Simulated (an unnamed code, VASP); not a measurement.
# Two plane-wave programs on BaTiO3

The input INCAR:

```
SYSTEM = BaTiO3
PREC = Accurate
ENCUT = 1340
EDIFF = 1E-6
ISMEAR = 0
SIGMA = 0.05
LREAL = .FALSE.
LASPH = .TRUE.
NELM = 200
ALGO = Normal
ISIF = 2
LWAVE = .FALSE.
LCHARG = .FALSE.
LMAXMIX = 4
LDAU = .TRUE.
LDAUTYPE = 2
LDAUL = -1 2 -1
LDAUU = 0 4 0
LDAUJ = 0 0 0
LDAUPRINT = 1
GGA = PE
NBANDS = 28
GGA_COMPAT = .FALSE.
```

The input KPOINTS:

```
regular mesh
0
G
  8 8 8
  0 0 0
```

POSCAR

```
BaTiO3
1.0
    4.0961333662      0.0000000000      0.0000000000
    0.0000000000      4.0961333662      0.0000000000
    0.0000000000      0.0000000000      4.0961333662
Ba Ti O
1 1 3
Direct
    0.5000000000      0.5000000000      0.5000000000
    0.0000000000      0.0000000000      0.0000000000
    0.5000000000      0.0000000000      0.0000000000
    0.0000000000      0.5000000000      0.0000000000
    0.0000000000      0.0000000000      0.5000000000
```

Input for the unnamed code:

```yaml
crystal:
  lattice:
    - [4.0961333662, 0.0, 0.0]
    - [0.0, 4.0961333662, 0.0]
    - [0.0, 0.0, 4.0961333662]
  atoms:
    - { symbol: Ba, position: [0.5, 0.5, 0.5] }
    - { symbol: Ti, position: [0.0, 0.0, 0.0] }
    - { symbol: O, position: [0.5, 0.0, 0.0] }
    - { symbol: O, position: [0.0, 0.5, 0.0] }
    - { symbol: O, position: [0.0, 0.0, 0.5] }
basis:
  ecutwfc: 520.0
kpoints:
  mp_grid: { grid: [8, 8, 8] }
hamiltonian:
  xc: pbe
  pseudopotentials: { kind: paw, paw: { folder: soft_1 } }
  hubbard: { sites: [{ species: Ti, l: d, u_eff: 4.0 }] }
scf:
  occupations: { method: gaussian, width: 0.05 }
output:
  forces: true
  stress: true
  eigenvalues: true
```

Change from the starting cell: mode 1 frozen in at +0.000 Å, equal normal strain along x, y and z +0.0167.

Alike in both runs: task single point; functional PBE; k mesh 8 × 8 × 8; occupations gaussian, width 0.05 eV; no spin polarisation; Hubbard terms Ti d U = 4.0 eV.

|  | VASP | unnamed code |
| --- | --- | --- |
| version | VASP 6.6.1 | unnamed code |
| potentials or method | VASP PAW PBE potentials, release 64 (Ba_sv, Ti_sv, O_h) | scalar-relativistic, plane waves, PAW |
| plane-wave cutoff (eV) | 1340 | 520 |
| valence electrons in the cell | 40 | 40 |

```csv
,VASP,unnamed code,unnamed code less VASP
gap on the k mesh at the Fermi level (eV),2.06,2.08,+0.027
least direct gap on the mesh (eV),2.30,2.29,-0.004
pressure (GPa),-4.4,-7.2,-2.73
```

The programs project onto different local orbitals, so the same U acts differently, and such runs can settle in different states.

Neither program's run includes spin-orbit coupling.

Cost of the runs:

- unnamed code: 7.7 s of wall time on 2 threads of an Arm Neoverse N1, started by `dft run input.yaml --threads 2 --pin off --max-ram 4096MiB --backend cpu --events-out ev --progress --plain --runs-dir out`.

Each run was timed once on a host shared with other jobs, which can slow it. A time includes anything else that the run computed. The unnamed code was a development build. These times show the scale of the cost.
